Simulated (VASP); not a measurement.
# Hf (P6_3/mmc) in VASP: single point with PBE

Aim: the single point of Hf with PBE.

Everything below comes from runs of VASP 6.6.1. Logs are shortened: lines on timing, memory, paths and dates and some standing lists are left out, and cuts for length are marked.

### 1 The cell of the first run

It takes space group P6_3/mmc (No. 194, hexagonal). Conventional cell: a = 3.205 Å, b = 3.205 Å, c = 5.068 Å, α = 90.00°, β = 90.00°, γ = 120.00°. Hf (site symmetry -6m2) has 12 Hf at 3.14 to 3.20 Å within 4.1 Å.

### 2 Single point, PBE

INCAR reads:

```
SYSTEM = Hf
PREC = Accurate
ENCUT = 500
EDIFF = 1E-6
ISMEAR = 0
SIGMA = 0.1
LREAL = .False.
LASPH = .True.
NELM = 120
ALGO = Normal
ISIF = 2
LWAVE = .False.
LCHARG = .False.
GGA = PE
NBANDS = 17
GGA_COMPAT = .False.
```

KPOINTS reads:

```
Automatic mesh
0
Gamma
  15 15 9
  0 0 0
```

POSCAR reads:

```
Hf
1.0
    3.2047645027      0.0000000000      0.0000000000
   -1.6023822513      2.7754074724      0.0000000000
    0.0000000000      0.0000000000      5.0675772818
Hf
2
Direct
    0.3333333333      0.6666666667      0.7500000000
    0.6666666667      0.3333333333      0.2500000000
```

Potentials or basis: VASP PAW PBE potentials, release 64 (Hf_pv).

Command:

```
$ cat potpaw_PBE.64/Hf_pv/POTCAR > POTCAR
$ mpirun -np 1 vasp_std > vasp.out
```

OUTCAR:

```text
SYSTEM = Hf
   PREC = Accurate
   ENCUT = 500
   EDIFF = 1E-6
   ISMEAR = 0
   LREAL = .False.
   LASPH = .True.
   NELM = 120
   ISIF = 2
   GGA = PE

 ion  position               nearest neighbor table
   1  0.333  0.667  0.750-   2 3.14   2 3.14   2 3.14   2 3.14   2 3.14   2 3.14
   2  0.667  0.333  0.250-   1 3.14   1 3.14   1 3.14   1 3.14   1 3.14   1 3.14

  LATTYP: Found a hexagonal cell.
 ALAT       =     3.2047645027
 C/A-ratio  =     1.5812635461

  Lattice vectors:

 A1 = (   3.2047645027,   0.0000000000,   0.0000000000)
 A2 = (  -1.6023822513,   2.7754074724,   0.0000000000)
 A3 = (   0.0000000000,   0.0000000000,   5.0675772818)

Analysis of symmetry for initial positions (statically):
=====================================================================
 Subroutine PRICEL returns:
 Original cell was already a primitive cell.

 Routine SETGRP: Setting up the symmetry group for a
 hexagonal supercell.

 Subroutine GETGRP returns: Found 24 space group operations
 (whereof 12 operations were pure point group operations)
 out of a pool of 24 trial point group operations.

The static configuration has the point symmetry D_3d.
 The point group associated with its full space group is D_6h.

Analysis of symmetry for dynamics (positions and initial velocities):
=====================================================================
 Subroutine PRICEL returns:
 Original cell was already a primitive cell.

 Routine SETGRP: Setting up the symmetry group for a
 hexagonal supercell.

 Subroutine GETGRP returns: Found 24 space group operations
 (whereof 12 operations were pure point group operations)
 out of a pool of 24 trial point group operations.

The dynamic configuration has the point symmetry D_3d.
 The point group associated with its full space group is D_6h.

 Subroutine INISYM returns: Found 24 space group operations
 (whereof 12 operations are pure point group operations),
 and found     1 'primitive' translations

----------------------------------------------------------------------------------------

                                     Primitive cell

  volume of cell :      45.0737

  direct lattice vectors                    reciprocal lattice vectors
     3.204764503  0.000000000  0.000000000     0.312035408  0.180153727  0.000000000
    -1.602382251  2.775407472  0.000000000     0.000000000  0.360307454  0.000000000
     0.000000000  0.000000000  5.067577282     0.000000000  0.000000000  0.197332955

  length of vectors
     3.204764503  3.204764503  5.067577282     0.360307454  0.360307454  0.197332955

[... 75 lines left out ...]
   LNONCOLLINEAR =      F non collinear calculations
   LSORBIT =      F    spin-orbit coupling
   LASPH  =      T    aspherical Exc in radial PAW
   ENCUT  =  500.0 eV  36.75 Ry    6.06 a.u.   5.84  5.84  9.24*2*pi/ulx,y,z
   NELM   =    120;   NELMIN=  2; NELMDL= -5     # of ELM steps
   EDIFF  = 0.1E-05   stopping-criterion for ELM
   LREAL  =      F    real-space projection
   EDIFFG = 0.1E-04   stopping-criterion for IOM
   NSW    =      0    number of steps for IOM
   IBRION =     -1    ionic relax: 0-MD 1-quasi-New 2-CG
   NFREE  =      0    steps in history (QN), initial steepest desc. (CG)
   ISIF   =      2    stress and relaxation
   ISYM   =      2    0-nonsym 1-usesym 2-fastsym
   POTIM  = 0.5000    time-step for ionic-motion
   TEBEG  =    0.0;   TEEND  =   0.0 temperature during run
   PSTRESS=    0.0 pullay stress
   NELECT =      20.0000    total number of electrons
   NUPDOWN=      -1.0000    fix difference up-down
   EMIN   =  10.00;   EMAX   =-10.00  energy-range for DOS
   EFERMI =   0.00;   METHOD = LEGACY
   ISMEAR =     0;   SIGMA  =   0.10  broadening in eV -4-tet -1-fermi 0-gaus
   EFERMI_NEDOS =   21; number of points for ismear=-14 and -15
   IALGO  =     38    algorithm
   IMIX   =      4    mixing-type and parameters
     AMIX     =   0.40;   BMIX     =  1.00
     AMIX_MAG =   1.60;   BMIX_MAG =  1.00
  volume/ion in A,a.u.               =      22.54       152.09
  Fermi-wavevector in a.u.,A,eV,Ry     =   1.248659  2.359623 21.213504  1.559149
  Thomas-Fermi vector in A             =   2.382735
   LORBIT       =      0    0 simple, 1 ext, 2 COOP (PROOUT), +10 PAW based schemes
   GGA     = PE    functional components
   LHFCALC =     F    Hartree Fock is set to
   AEXX    =    0.0000 exact exchange contribution
   IVDW    =     0    specifies the selected vdW correction
   LEPSILON=     F    determine dielectric tensor
   LRPA    =     F    only Hartree local field effects (RPA)
 non-spin polarized calculation
 Gauss-broadening in eV      SIGMA  =   0.10
  energy-cutoff  :      500.00
  volume of cell :       45.07
 maximum number of plane-waves:      1164
 NGX is ok and might be reduce to    24

 number of electron      20.0000005 magnetization

 Free energy of the ion-electron system (eV)
  ---------------------------------------------------
  ext. energy  EPLUGINS =         0.00000000
  ---------------------------------------------------
  free energy    TOTEN  =       -19.85343256 eV

  energy without entropy =      -19.84593022  energy(sigma->0) =      -19.84968139

 E-fermi :   4.8740     XC(G=0): -11.2497

 val. band max:        4.8730205563   @ k =   0.1333   0.0667   0.2222
 cond. band min:       4.8882395334   @ k =   0.3333   0.2000   0.4444
 fundamental gap:      0.0152189770
 Fermi energy:         4.8740140663

 k-point     1 :       0.0000    0.0000    0.0000
  band No.  band energies     occupation
      1     -26.2153      2.00000
      2     -25.4878      2.00000
      3     -25.4878      2.00000
      4     -25.3688      2.00000
      5     -25.3626      2.00000
      6     -25.3626      2.00000
[... 457 lines left out ...]
      4     -25.7556      2.00000
      5     -25.6305      2.00000
      6     -25.5745      2.00000
[... 9 lines left out ...]
     16      10.7601      0.00000
     17      11.2104      0.00000

 [... further k-points ...]
[... 5 lines left out ...]
  --------------------------------------------------------------------------------------
  -------------------------------------------------------------------------------------
  Total       -0.1294095     -0.1294095     -0.1331116     -0.0000000      0.0000000      0.0000000
  in kB       -4.5999542     -4.5999542     -4.7315491     -0.0000000      0.0000000      0.0000000
  external PRESSURE =      -4.6438192 kB  Pullay stress =       0.0000000 kB

 VOLUME and BASIS-vectors are now :
 -----------------------------------------------------------------------------
  energy-cutoff  :      500.00
  volume of cell :       45.07
      direct lattice vectors                 reciprocal lattice vectors
     3.204764503  0.000000000  0.000000000     0.312035408  0.180153727  0.000000000
    -1.602382251  2.775407472  0.000000000     0.000000000  0.360307454  0.000000000
     0.000000000  0.000000000  5.067577282     0.000000000  0.000000000  0.197332955

 POSITION                                       TOTAL-FORCE (eV/Angst)
 -----------------------------------------------------------------------------------
     -0.00000      1.85027      3.80068         0.000000     -0.000000      0.000000
      1.60238      0.92514      1.26689        -0.000000      0.000000      0.000000
 -----------------------------------------------------------------------------------
    total drift:                               -0.000000      0.000000     -0.000000

  FREE ENERGIE OF THE ION-ELECTRON SYSTEM (eV)
  ---------------------------------------------------
  free  energy   TOTEN  =       -19.8534325612 eV

  energy  without entropy=      -19.8459302195  energy(sigma->0) =      -19.84968139
```

OSZICAR:

```text
N       E                     dE             d eps       ncg     rms          rms(c)
DAV:   1     0.490763874450E+02    0.49076E+02   -0.11178E+04  4606   0.109E+03
DAV:   2    -0.187599708942E+02   -0.67836E+02   -0.66166E+02  5930   0.245E+02
DAV:   3    -0.205635181725E+02   -0.18035E+01   -0.17915E+01  5969   0.267E+01
DAV:   4    -0.205779342764E+02   -0.14416E-01   -0.14409E-01  5727   0.291E+00
DAV:   5    -0.205780871207E+02   -0.15284E-03   -0.15281E-03  6029   0.260E-01    0.648E+01
DAV:   6    -0.200474977912E+02    0.53059E+00   -0.50078E-01  5536   0.455E+00    0.384E+01
DAV:   7    -0.198640426299E+02    0.18346E+00   -0.84467E-01  5603   0.566E+00    0.184E+00
DAV:   8    -0.198533381357E+02    0.10704E-01   -0.54431E-02  5421   0.151E+00    0.386E-01
DAV:   9    -0.198534443678E+02   -0.10623E-03   -0.11700E-03  6214   0.245E-01    0.192E-01
DAV:  10    -0.198534284205E+02    0.15947E-04   -0.55037E-05  5394   0.495E-02    0.199E-01
DAV:  11    -0.198534324948E+02   -0.40743E-05   -0.50306E-06  5933   0.167E-02    0.117E-02
DAV:  12    -0.198534325612E+02   -0.66462E-07   -0.32898E-07  3003   0.395E-03
   1 F= -.19853433E+02 E0= -.19849681E+02  d E =-.750234E-02
```

Wall time 3.1 min (1 thread of Intel Xeon 8259CL, shared host); peak memory 0.19 GiB.

Results:

- Free energy: -19.8534 eV
- Pressure: -0.5 GPa
- Band gap on the k mesh: zero (bands 10 and 11 overlap by 1.57 eV)

Levels at points of the mesh, in eV from the Fermi level:
| k point | band 7 | band 8 | band 9 | band 10 | band 11 | band 12 | band 13 | band 14 |
| --- | --- | --- | --- | --- | --- | --- | --- | --- |
| (0.00, 0.00, 0.00) | -7.36 | -3.69 | 0.61 | 1.17 | 1.17 | 1.45 | 1.99 | 1.99 |

Caveat: spin-orbit coupling is left out, which moves the levels of the heavy elements.
